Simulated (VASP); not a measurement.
ZrTi6O16 (a cell with a defect), 23 atoms in the cell. The cell holds a defect, 23 atoms: a = 6.567 Å, b = 6.567 Å, c = 5.927 Å, α = 90.00°, β = 90.00°, γ = 90.00°. 

```yaml
Program: VASP 6.6.1
Task: single point
Functional: PBE
Potentials_or_basis: VASP PAW PBE potentials, release 64 (Ti_sv, O, Zr_sv)
Cutoff: 520 eV
k_mesh: 1 × 1 × 1, shifted
Occupations: fermi-dirac, width 0.01 eV
Spin: no spin polarisation
Dipole_correction: no
Charge: -4
Further_INCAR_settings: ALGO = Normal; EDIFF = 1e-06; NBANDS = 107; NELECT = 184.0
```

Potentials or basis: VASP PAW PBE potentials, release 64 (Ti_sv, O, Zr_sv).

Launch:

```sh
$ cat potpaw_PBE.64/Ti_sv/POTCAR potpaw_PBE.64/O/POTCAR potpaw_PBE.64/Zr_sv/POTCAR > POTCAR
$ mpirun -np 1 vasp_std > vasp.out
```

Hardware: 1 thread of Intel(R) Xeon(R) 6975P-C (Granite Rapids), on a shared host.

**Question.** How long does it take, and how much memory?

**Answer.** Wall time 2.4 min on 1 thread of Intel(R) Xeon(R) 6975P-C (Granite Rapids), with other jobs on the host, peak memory 0.37 GiB. Counts: scf iterations 19, k points 4.
